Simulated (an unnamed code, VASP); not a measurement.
One calculation of In2Te2O, two programs

```xyz
10
Lattice="4.4864 0.0100 0.0088 -2.2342 3.8586 0.0094 0.0365 0.0652 20.2171" Properties=species:S:1:pos:R:3 pbc="T T T"
In    0.0198   -0.1617    8.2195
In    0.0532   -0.1031   18.3227
In    0.0833   -0.0774    1.8949
In    0.0781   -0.0683   12.0086
Te    0.0770    2.5254    3.1903
Te    0.0738    2.5356   13.3036
Te    2.2592    1.1676    6.9391
Te    2.2913    1.2254   17.0428
O    -0.1453    0.4860   -0.0104
O    -0.1216    0.5013   10.1021
```

Change from the starting cell: cell x2, atoms moved at random (sigma 0.1 Å) and cell strained at random (1.5 %), then relaxed without symmetry.

Alike in both runs: functional PBE; k mesh 3 × 3 × 1; occupations gaussian, width 0.1 eV; no spin polarisation.

The unnamed code relaxed the structure, and its values are those at the end. VASP's run is a single point on that final structure, the one shown.

|  | VASP | unnamed code |
| --- | --- | --- |
| version | VASP 6.6.1 | unnamed code |
| potentials or method | VASP PAW PBE potentials, release 64 (In_d, Te, O) | scalar-relativistic, plane waves, PAW |
| plane-wave cutoff (eV) | 520 | 420 |
| valence electrons in the cell | 88 | 128 |

```tsv
	VASP	unnamed code	unnamed code less VASP
gap on the k mesh at the Fermi level (eV)	1.02	1.04	+0.023
least direct gap on the mesh (eV)	1.02	1.04	+0.023
pressure (GPa)	0.0	0.0	-0.06
rms of the force components (eV/Å)	0.022	0.002	-0.0200
```

With one functional, cell and mesh, what is left measures potentials, basis and numerics. VASP's potentials hold 88 valence electrons a cell and the unnamed code's 128, so a difference there can come from the potentials and not from the codes.

The k mesh is coarse, so the values compare programs but aren't converged. Neither program's run includes spin-orbit coupling.

Time and hardware:

- unnamed code: 214 s of wall time on 1 thread of an Intel Xeon at 2.5 GHz (Skylake/Cascade Lake), started by `dft run input.yaml --threads 1 --pin off --max-ram 2560MiB --backend cpu --events-out ev --progress --plain --runs-dir out`.

Each time is that of a single run on a shared host, so it is rough. The unnamed code's time covers its whole relaxation, of 9 steps. The unnamed code was a development build.
